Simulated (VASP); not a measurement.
SiTe7: single point with PBE

Crystal: SiTe7.

```
Si Te
1.0
     5.42133    0.00000    0.00000
    -2.71066    4.69501    0.00000
     0.00000    0.00000    9.95769
Si Te
1 7
Direct
  0.00000 0.00000 0.00000
  0.33333 0.66667 0.00000
  0.66667 0.33333 0.00000
  0.33333 0.66667 0.31288
  0.33333 0.66667 0.68712
  0.66667 0.33333 0.68712
  0.66667 0.33333 0.31288
  0.00000 0.00000 0.50000
```

The cell was generated, and may not be a known phase.

```
Program             : VASP 6.6.1
Task                : single point
Functional          : PBE
Potentials or basis : VASP PAW PBE potentials, release 64 (Si, Te)
Cutoff              : 500 eV
k mesh              : 4 × 4 × 2
Occupations         : gaussian, width 0.2 eV
Spin                : no spin polarisation
```

The pressure is -0.3 GPa. The largest force is 0.015 eV/Å. The band gap on the k mesh is zero (bands 23 and 24 overlap by 0.79 eV).

Forces in eV/Å, atoms in the order of the input:
```
Si   0.000  0.000  0.000
Te   0.000  0.000  0.000
Te   0.000  0.000  0.000
Te   0.000  0.000  0.015
Te   0.000  0.000 -0.015
Te   0.000  0.000 -0.015
Te   0.000  0.000  0.015
Te   0.000  0.000  0.000
```

Levels at points of the mesh, in eV from the Fermi level:
```tsv
k point	band 21	band 22	band 23	band 24	band 25	band 26
(0.00, 0.00, 0.00)	-2.30	-1.51	-1.13	-0.55	-0.55	0.66
(0.50, 0.00, 0.00)	-0.41	-0.29	0.24	0.25	0.31	1.07
(0.00, 0.00, 0.50)	-2.51	-1.05	-0.81	-0.31	-0.31	0.51
(0.50, 0.00, 0.50)	-0.70	-0.15	-0.06	0.24	0.30	0.57
```

Run time: 72 s on 1 thread of Intel(R) Xeon(R) Processor (Emerald Rapids), on a shared host, peak memory 0.36 GiB.

Caveat: spin-orbit coupling is left out, which moves the levels of the heavy elements.
